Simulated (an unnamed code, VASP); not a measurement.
**Two plane-wave programs on Na2Rh**

```xyz
3
Lattice="3.5498 0.0000 0.0000 -1.7749 3.0742 0.0000 0.0000 0.0000 8.1905" Properties=species:S:1:pos:R:3 pbc="T T T"
Na    1.7749    1.0247    5.6496
Na    0.0000    2.0495    2.5409
Rh    0.0000    0.0000    0.0000
```

Alike in both runs: task relaxation of cell and atoms; functional PBE; k mesh 6 × 6 × 2; occupations gaussian, width 0.1 eV; no spin polarisation.

|  | VASP | unnamed code |
| --- | --- | --- |
| version | VASP 6.6.1 | unnamed code |
| potentials or method | VASP PAW PBE potentials, release 64 (Na_pv, Rh_pv), cutoff 600 eV | scalar-relativistic, plane waves, PAW |
| valence electrons in the cell | 29 | 35 |

The unnamed code gave:

```
gap on the k mesh at the Fermi level, each at its own relaxed structure (eV) : none
relaxed volume (Å³/atom)                                                     : 20.06
relaxed length of the cell vector where the two differ most in proportion (Å)              : 8.116
```

Q: What did VASP give for the same quantities?

A: gap on the k mesh at the Fermi level, each at its own relaxed structure (eV): none; relaxed volume (Å³/atom): 20.02; relaxed length of the cell vector where the two differ most in proportion (Å): 8.092.

A gap of «none» marks a metal or a gap that the smearing closes. VASP's potentials hold 29 valence electrons a cell and the unnamed code's 35, so a difference there can come from the potentials and not from the codes.

The k mesh is coarse, so the values compare programs but aren't converged. Noted on VASP's run: the volume moved by over 15 %.

Time and hardware:

- unnamed code: 14 s of wall time on 1 thread of an Arm Neoverse V1, started by `dft run input.yaml --threads 1 --pin off --max-ram 2048MiB --backend cpu --events-out ev --progress --plain --runs-dir out`.

Each run was timed once on a host shared with other jobs, which can slow it. The unnamed code's time covers its whole relaxation, of 8 steps. The unnamed code was a development build. These times show the scale of the cost.
